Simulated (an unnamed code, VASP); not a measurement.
# Ca3SiS: VASP beside the unnamed code

```
CELL_PARAMETERS angstrom
5.68000 0.00000 0.00000
0.00000 5.68000 0.00000
0.00000 0.00000 5.68000
ATOMIC_POSITIONS crystal
Si 0.00000 0.00000 0.00000
S 0.50000 0.50000 0.50000
Ca 0.50000 0.50000 0.00000
Ca 0.50000 0.00000 0.50000
Ca 0.00000 0.50000 0.50000
```

Alike in both runs: task single point; functional PBEsol; k mesh 4 × 4 × 4; occupations gaussian, width 0.05 eV; no spin polarisation.

|  | VASP | unnamed code |
| --- | --- | --- |
| version | VASP 6.6.1 | unnamed code |
| potentials or method | VASP PAW PBE potentials, release 64 (Si, S, Ca_sv) | scalar-relativistic, plane waves, PAW |
| plane-wave cutoff (eV) | 500 | 420 |
| valence electrons in the cell | 40 | 40 |

|  | VASP | unnamed code | unnamed code less VASP |
| --- | --- | --- | --- |
| gap on the k mesh at the Fermi level (eV) | none | none | - |
| pressure (GPa) | -6.8 | -6.8 | -0.04 |

VASP's potentials were made for PBE, not for PBEsol. A gap of «none» marks a metal or a gap that the smearing closes.

Run times:

|  | VASP | unnamed code |
| --- | --- | --- |
| wall time | not given | 6.9 s |
| run on | 1 core | 1 thread |
| processor | Intel Xeon 8259CL | Arm Neoverse N1 |
| launch command | `mpirun -np 1 vasp_std > vasp.out` | `dft run input.yaml --threads 1 --pin off --max-ram 1228MiB --backend cpu --events-out ev --progress --plain --runs-dir out` |

Each run was timed once on a host shared with other jobs, which can slow it. A time includes anything else that the run computed. The unnamed code was a development build.
